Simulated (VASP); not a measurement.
Input of a VASP 6.6.1 run:

INCAR

```
ALGO = Fast
EDIFF = 1E-6
ENCUT = 520
GGA = PE
ISIF = 2
ISMEAR = 0
LASPH = T
LCHARG = T
LELF = T
LREAL = F
LVHAR = T
LWAVE = F
NBANDS = 12
NELM = 100
PREC = Accurate
SIGMA = 0.15
```

Contents of KPOINTS:

```
k-points
0
Gamma
  24 24 24
```

File POSCAR:

```
Cr
1.0
   -1.3842720000      1.3842720000      1.4996280000
    1.3842720000     -1.3842720000      1.4996280000
    1.3842720000      1.3842720000     -1.4996280000
Cr
1
Direct
    0.0000000000      0.0000000000      0.0000000000
```

Potentials or basis: VASP PAW PBE potentials, release 64 (Cr_pv).

Launch:

```bash
$ cat potpaw_PBE.64/Cr_pv/POTCAR > POTCAR
$ mpirun -np 1 vasp_std > vasp.out
```

(1) What does it give for the band gap on the k mesh?

(2) Predict the pressure.

Results:

(1) zero (band 6 reaches 13.42 eV, above the bottom of band 7 at 10.37 eV).

(2) 2.0 GPa.

Caveat: the cell differs from its parent crystal (strain -0.040 along x and y, +0.040 along z); the run has no spin polarisation.

Run time: the PBE single point behind this took 46 s of wall time on one MPI rank of Intel Xeon 6975P-C (Granite Rapids). The host was shared with other jobs.
